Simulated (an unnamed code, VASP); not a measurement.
# K2Os: VASP beside the unnamed code

The input INCAR:

```
ALGO = Normal
EDIFF = 1E-7
EDIFFG = -0.04
ENCUT = 600
GGA = PE
IBRION = 2
ISIF = 3
ISMEAR = 0
LASPH = T
LCHARG = F
LREAL = F
LWAVE = F
NELM = 60
NSW = 90
PREC = Accurate
SIGMA = 0.1
```

The input KPOINTS:

```
k-points
0
Gamma
  4 4 4
```

The input POSCAR:

```
K2Os
1.0
    0.0000000000      3.6661239700      3.6661239700
    3.6661239700      0.0000000000      3.6661239700
    3.6661239700      3.6661239700      0.0000000000
K Os
2 1
Direct
    0.2500000000      0.2500000000      0.2500000000
    0.7500000000      0.7500000000      0.7500000000
    0.0000000000      0.0000000000      0.0000000000
```

Input for the unnamed code:

```yaml
crystal:
  lattice:
    - [0.0, 3.66612397, 3.66612397]
    - [3.66612397, 0.0, 3.66612397]
    - [3.66612397, 3.66612397, 0.0]
  atoms:
    - { symbol: K, position: [0.25, 0.25, 0.25] }
    - { symbol: K, position: [0.75, 0.75, 0.75] }
    - { symbol: Os, position: [0.0, 0.0, 0.0] }
basis:
  ecutwfc: 420
kpoints:
  mp_grid: { grid: [4, 4, 4] }
hamiltonian:
  xc: pbe
scf:
  occupations: { method: gaussian, width: 0.1 }
  lower_state_search: "off"
output:
  forces: true
  stress: true
  eigenvalues: true
relax:
  adjacent_minimum: "off"
  f_tol: 0.04
  max_steps: 70
  cell: { stress_tol: 0.4 }
```

Alike in both runs: task relaxation of cell and atoms; functional PBE; k mesh 4 × 4 × 4; occupations gaussian, width 0.1 eV; no spin polarisation.

```csv
,VASP,unnamed code
version,VASP 6.6.1,unnamed code
potentials or method,"VASP PAW PBE potentials, release 64 (K_sv, Os), cutoff 600 eV","scalar-relativistic, plane waves, PAW"
valence electrons in the cell,26,34
```

The unnamed code gave:

```
gap on the k mesh at the Fermi level, each at its own relaxed structure (eV) : none
relaxed volume (Å³/atom)                                                     : 40.05
relaxed cell length with the largest relative difference (Å)                 : 5.539
```

Task: Which values does VASP return?

Result: gap on the k mesh at the Fermi level, each at its own relaxed structure (eV): none; relaxed volume (Å³/atom): 41.14; relaxed cell length with the largest relative difference (Å): 5.589.

A gap of «none» marks a metal or a gap that the smearing closes. VASP's potentials hold 26 valence electrons a cell and the unnamed code's 34, so a difference there can come from the potentials and not from the codes.

The k mesh is coarse, so the values compare programs but aren't converged. Spin-orbit coupling is off throughout. Noted on VASP's run: the volume moved by over 15 %.

Run times:

- unnamed code: 6.2 s of wall time on 1 thread of an Arm Neoverse V1, started by `dft run input.yaml --threads 1 --pin off --max-ram 2048MiB --backend cpu --events-out ev --progress --plain --runs-dir out`.

Each time is that of a single run on a host shared with other jobs, which can slow it. The unnamed code's time covers its whole relaxation, of 4 steps. The unnamed code was a development build. These times show the scale of the cost.
